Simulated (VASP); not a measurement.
Set up this calculation in VASP 6.6.1, as the native input.

```
Task                   : relaxation of shape and atoms at fixed volume
Functional             : LDA
Potentials or basis    : VASP PAW LDA potentials, release 64 (Pa, Mn_sv, Ge_d)
Cutoff                 : 600 eV
k mesh                 : 8 × 8 × 10
Occupations            : gaussian, width 0.05 eV
Spin                   : collinear spin
Starting moments       : [-0.09, 1.8, 0.0] μB
Dipole correction      : no
Further INCAR settings : ALGO = Normal; EDIFF = 1e-07; IBRION = 2; EDIFFG = -0.01; NSW = 60; ISIF = 4
```

The structure of PaMnGe lies in POSCAR:

```
PaMnGe
1.0
    4.1777774962      0.0000000000      0.0000000000
   -2.0888887481      3.6180614430      0.0000000000
    0.0000000000      0.0000000000      3.4680983509
Pa Mn Ge
1 1 1
Direct
    0.0000000000      0.0000000000      0.0000000000
    0.6666666667      0.3333333333      0.5000000000
    0.3333333333      0.6666666667      0.5000000000
```

These files were run (other wordings do the same):

INCAR

```
SYSTEM = PaMnGe
ALGO = Normal ; EDIFF = 1E-7
EDIFFG = -0.01 ; ENCUT = 600
GGA = CA ; GGA_COMPAT = .False.
IBRION = 2 ; ISIF = 4
ISMEAR = 0 ; ISPIN = 2
LASPH = .True. ; LCHARG = .False.
LMAXMIX = 6 ; LORBIT = 11
LREAL = .False. ; LWAVE = .False.
MAGMOM = -0.09 1.8 0 ; NELM = 200
NELMIN = 4 ; NSW = 60
PREC = Accurate ; SIGMA = 0.05
```

KPOINTS

```
k-points
0
Gamma
  8 8 10
  0 0 0
```

Potentials or basis: VASP PAW LDA potentials, release 64 (Pa, Mn_sv, Ge_d).

Launch:

```bash
$ cat potpaw_LDA.64/Pa/POTCAR potpaw_LDA.64/Mn_sv/POTCAR potpaw_LDA.64/Ge_d/POTCAR > POTCAR
$ mpirun -np 1 vasp_std > vasp.out
```

It gave:

```json
{
 "Energy gained by relaxing": "2.6 meV/atom",
 "Ionic steps": "3",
 "Pressure after relaxing": "-3.6 GPa",
 "Net moment": "-0.44 μB per cell",
 "Site moments": "Pa +0.04; Mn -0.45; Ge +0.01 μB",
 "Valence electrons inside the program's atomic spheres": "Pa 10.85; Mn 13.06; Ge 12.62"
}
```

It took 15 min on 1 thread of AMD EPYC 7R13 Processor (Zen 3), with other jobs on the host, peak memory 0.31 GiB.
